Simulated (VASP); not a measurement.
Here is a VASP 6.6.1 calculation.

Contents of INCAR:

```
SYSTEM = B2Ru3
PREC = Accurate
ENCUT = 520
EDIFF = 1E-6
ISMEAR = 0
SIGMA = 0.2
LREAL = .FALSE.
LASPH = .TRUE.
NELM = 80
ALGO = Fast
ISIF = 2
LWAVE = .FALSE.
LCHARG = .FALSE.
GGA = PE
NBANDS = 59
```

The input KPOINTS:

```
regular mesh
0
G
  8 4 4
  0 0 0
```

File POSCAR:

```
B2Ru3
1.0
    2.9136411476      0.0000000000      0.0000000000
    0.0000000000      5.0465745026      0.0000000000
    0.0000000000      0.0000000000      7.5413843010
B Ru
4 6
Direct
    0.5000000000      0.1666666667      0.8115893193
    1.0000000000      0.6666666667      0.8115893193
    1.0000000000      0.3333333333      0.1884106807
    0.5000000000      0.8333333333      0.1884106807
    0.5000000000      0.1666666667      0.3584900063
    1.0000000000      0.6666666667      0.3584900063
    1.0000000000      0.3333333333      0.6415099937
    0.5000000000      0.8333333333      0.6415099937
    1.0000000000      0.0000000000      1.0000000000
    0.5000000000      0.5000000000      0.0000000000
```

Potentials or basis: VASP PAW PBE potentials, release 64 (B, Ru_pv).

Run with:

```bash
$ cat potpaw_PBE.64/B/POTCAR potpaw_PBE.64/Ru_pv/POTCAR > POTCAR
$ mpirun -np 1 vasp_std > vasp.out
```

What does it give for the band gap on the k mesh?

Zero (bands 48 and 49 overlap by 1.38 eV).

What does it give for the largest force?

0.054 eV/Å.

Estimate the pressure.

0.4 GPa.

Forces in eV/Å, atoms in the order of the input:
```
B    0.000 -0.005 -0.005
B    0.000 -0.005 -0.005
B    0.000  0.005  0.005
B    0.000  0.005  0.005
Ru   0.000 -0.009 -0.053
Ru   0.000 -0.009 -0.053
Ru   0.000  0.009  0.053
Ru   0.000  0.009  0.053
Ru   0.000  0.000  0.000
Ru   0.000  0.000  0.000
```

Run time: the PBE single point behind this (10 atoms in its input) took 12 min of wall time on one MPI rank of Intel Xeon 8259CL. The host was shared with other jobs, which can slow a run.
